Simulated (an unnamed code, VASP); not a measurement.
**Two plane-wave programs on Ta2N**

File INCAR:

```
PREC = Accurate ; ENCUT = 700
EDIFF = 1E-6 ; ISMEAR = 0
SIGMA = 0.15 ; LREAL = F
LASPH = T ; NELM = 120
ALGO = Normal ; ISIF = 2
LWAVE = F ; LCHARG = T
GGA = PS ; LELF = T
LVHAR = T ; NBANDS = 22
GGA_COMPAT = F
```

File KPOINTS:

```
Automatic mesh
0
Gamma
  18 18 10
```

POSCAR

```
Ta2N
1.0
    3.1296251945      0.0000000000      0.0000000000
   -1.5648125973      2.7103349228      0.0000000000
    0.0000000000      0.0000000000      4.4803714285
Ta N
2 1
Direct
    0.6666666667      0.3333333333      0.7463700642
    0.3333333333      0.6666666667      0.2536299358
    0.0000000000      0.0000000000      0.0000000000
```

Input for the unnamed code:

```yaml
crystal:
  lattice:
    - [3.1296251945, 0.0, 0.0]
    - [-1.5648125973, 2.7103349228, 0.0]
    - [0.0, 0.0, 4.4803714285]
  atoms:
    - { symbol: Ta, position: [0.6666666667, 0.3333333333, 0.7463700642] }
    - { symbol: Ta, position: [0.3333333333, 0.6666666667, 0.2536299358] }
    - { symbol: "N", position: [0.0, 0.0, 0.0] }
basis:
  ecutwfc: 520.0
kpoints:
  mp_grid: { grid: [18, 18, 10] }
hamiltonian:
  xc: pbesol
  pseudopotentials: { kind: paw, paw: { folder: soft_1 } }
scf:
  occupations: { method: gaussian, width: 0.15 }
output:
  forces: true
  stress: true
  eigenvalues: true
```

Alike in both runs: task single point; functional PBEsol; k mesh 18 × 18 × 10; occupations gaussian, width 0.15 eV; no spin polarisation.

|  | VASP | unnamed code |
| --- | --- | --- |
| version | VASP 6.6.1 | unnamed code |
| potentials or method | VASP PAW PBE potentials, release 64 (Ta_sv_GW, N) | scalar-relativistic, plane waves, PAW |
| plane-wave cutoff (eV) | 700 | 520 |
| valence electrons in the cell | 31 | 31 |

|  | VASP | unnamed code | unnamed code less VASP |
| --- | --- | --- | --- |
| gap on the k mesh at the Fermi level (eV) | none | none | - |
| pressure (GPa) | 14.4 | 14.4 | 0.00 |
| traceless stress, the component that is largest in VASP (GPa) | 16.53 | 16.69 | +0.161 |
| rms of the force components (eV/Å) | 0.188 | 0.211 | +0.0227 |

VASP's potentials were made for PBE, not for PBEsol, and the unnamed code warns of the same on its side. Atom by atom the forces differ by 0.023 eV/Å (rms over components). A gap of «none» marks a metal or a gap that the smearing closes.

Neither program's run includes spin-orbit coupling.

Cost of the runs:

- unnamed code: 4.7 s of wall time on 2 threads of an Intel Xeon 6975P-C (Granite Rapids), started by `dft run input.yaml --threads 2 --pin off --max-ram 4096MiB --backend cpu --events-out ev --progress --plain --runs-dir out`.

Each time is that of a single run on a host shared with other jobs, which can slow it. A time includes anything else that the run computed. The unnamed code was a development build.
